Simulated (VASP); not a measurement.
Write the native input for VASP 6.6.1 that does the following.

* Task: single point
* Functional: PBE
* Potentials or basis: VASP PAW PBE potentials, release 64 (Se, Zr_sv)
* Cutoff: 400 eV
* k mesh: 12 × 12 × 1
* Occupations: gaussian, width 0.04 eV
* Spin: non-collinear spin, zero start, spin-orbit coupling
* Starting moments: [[0.0, 0.0, 0.0], [0.0, 0.0, 0.0], [0.0, 0.0, 0.0]] μB
* Dipole correction: yes
* Further INCAR settings: ALGO = Normal; EDIFF = 1e-06; NBANDS = 37; NELMDL = -8

The structure of ZrSe2 lies in POSCAR:

```
ZrSe2
1.0
    3.7110028940      0.0000000000      0.0000000000
   -1.8555014470      3.2138227797      0.0000000000
    0.0000000000      0.0000000000     24.2600000000
Se Zr
2 1
Direct
    0.0000000000      0.0000000000      0.5576252776
    0.3333333333      0.6666666667      0.6905012829
    0.6666666667      0.3333333333      0.6240422872
```

One way to write it, as run:

INCAR

```
  ALGO = Normal
  DIPOL = 0.5 0.5 0.624
  EDIFF = 1E-6
  ENCUT = 400
  GGA = PE
  GGA_COMPAT = F
  IDIPOL = 3
  ISIF = 2
  ISMEAR = 0
  LASPH = T
  LCHARG = F
  LDIPOL = T
  LMAXMIX = 4
  LNONCOLLINEAR = T
  LORBIT = 11
  LORBMOM = T
  LREAL = F
  LSORBIT = T
  LWAVE = F
  MAGMOM = 0 0 0 0 0 0 0 0 0
  NBANDS = 37
  NELM = 200
  NELMDL = -8
  PREC = Accurate
  SIGMA = 0.04
```

KPOINTS

```
k-points
0
Gamma
  12 12 1
```

Potentials or basis: VASP PAW PBE potentials, release 64 (Se, Zr_sv).

The run is started by

```console
$ cat potpaw_PBE.64/Se/POTCAR potpaw_PBE.64/Zr_sv/POTCAR > POTCAR
$ mpirun -np 1 vasp_ncl > vasp.out
```

It gave:

```yaml
Largest_force: 0.132 eV/Å
Net_moment: 0.00 μB per cell
Valence_electrons_inside_the_program's_atomic_spheres: Se 3.90; Zr 9.66
```

Run time: 24 min on 1 thread of Intel Xeon 8259CL, on a shared host, peak memory 0.87 GiB.
